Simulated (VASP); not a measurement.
Write the native input for VASP 6.6.1 that does the following.

| Property | Result |
| --- | --- |
| Task | single point |
| Functional | HF |
| Potentials or basis | VASP PAW PBE potentials, release 64 (Y_sv, As) |
| Cutoff | 400 eV |
| k mesh | 6 × 6 × 1 |
| Occupations | gaussian, width 0.01 eV |
| Spin | no spin polarisation |
| Dipole correction | yes |
| Grid for exact exchange (PRECFOCK) | Normal |
| Further INCAR settings | ALGO = Normal; EDIFF = 1e-06; NBANDS = 15 |
| Share of exact exchange | 1 |

YAs, a slab with vacuum:

```
CELL_PARAMETERS angstrom
4.68548 0.00000 0.00000
-2.34274 4.05775 0.00000
0.00000 0.00000 24.60000
ATOMIC_POSITIONS crystal
Y 0.33333 0.66667 0.33331
As 0.66667 0.33333 0.33335
```

These files were run (other wordings do the same):

POSCAR

```
YAs
1.0
    4.6854839390      0.0000000000      0.0000000000
   -2.3427419695      4.0577481202      0.0000000000
    0.0000000000      0.0000000000     24.6000000000
Y As
1 1
Direct
    0.3333333333      0.6666666667      0.3333140104
    0.6666666667      0.3333333333      0.3333526563
```

INCAR.step1

```
SYSTEM = YAs
  ALGO = Normal
  DIPOL = 0.5 0.5 0.333
  EDIFF = 1E-5
  ENCUT = 400
  GGA = PE
  GGA_COMPAT = .FALSE.
  IDIPOL = 3
  ISIF = 2
  ISMEAR = 0
  LASPH = .TRUE.
  LDIPOL = .TRUE.
  LREAL = .FALSE.
  LWAVE = .TRUE.
  NBANDS = 15
  NELM = 120
  NELMDL = -8
  PREC = Accurate
  SIGMA = 0.01
```

INCAR.step2

```
SYSTEM = YAs
  AEXX = 1.0
  AGGAC = 0.0
  ALDAC = 0.0
  ALGO = Normal
  DIPOL = 0.5 0.5 0.333
  EDIFF = 1E-6
  ENCUT = 400
  GGA = PE
  GGA_COMPAT = .FALSE.
  IDIPOL = 3
  ISIF = 2
  ISMEAR = 0
  ISTART = 1
  LASPH = .TRUE.
  LCHARG = .TRUE.
  LDIPOL = .TRUE.
  LELF = .TRUE.
  LHFCALC = .TRUE.
  LREAL = .FALSE.
  LVACPOTAV = .TRUE.
  LVHAR = .TRUE.
  LWAVE = .FALSE.
  NBANDS = 15
  NELM = 120
  PREC = Accurate
  PRECFOCK = Normal
  SIGMA = 0.01
```

KPOINTS

```
k-points
0
G
  6 6 1
  0 0 0
```

Potentials or basis: VASP PAW PBE potentials, release 64 (Y_sv, As).

The run is started by

```console
$ cat potpaw_PBE.64/Y_sv/POTCAR potpaw_PBE.64/As/POTCAR > POTCAR
$ cp INCAR.step1 INCAR
$ mpirun -np 1 vasp_std > vasp.out
$ cp INCAR.step2 INCAR
$ mpirun -np 1 vasp_std > vasp.out
```

It gave:

The band gap on the k mesh is 7.01 eV (least direct gap 7.24 eV) and the ionisation potential of the upper face is 7.14 eV.

Wall time 54 min on 1 thread of Intel(R) Xeon(R) Platinum 8375C CPU @ 2.90GHz (Ice Lake) (shared host), peak memory 0.47 GiB.
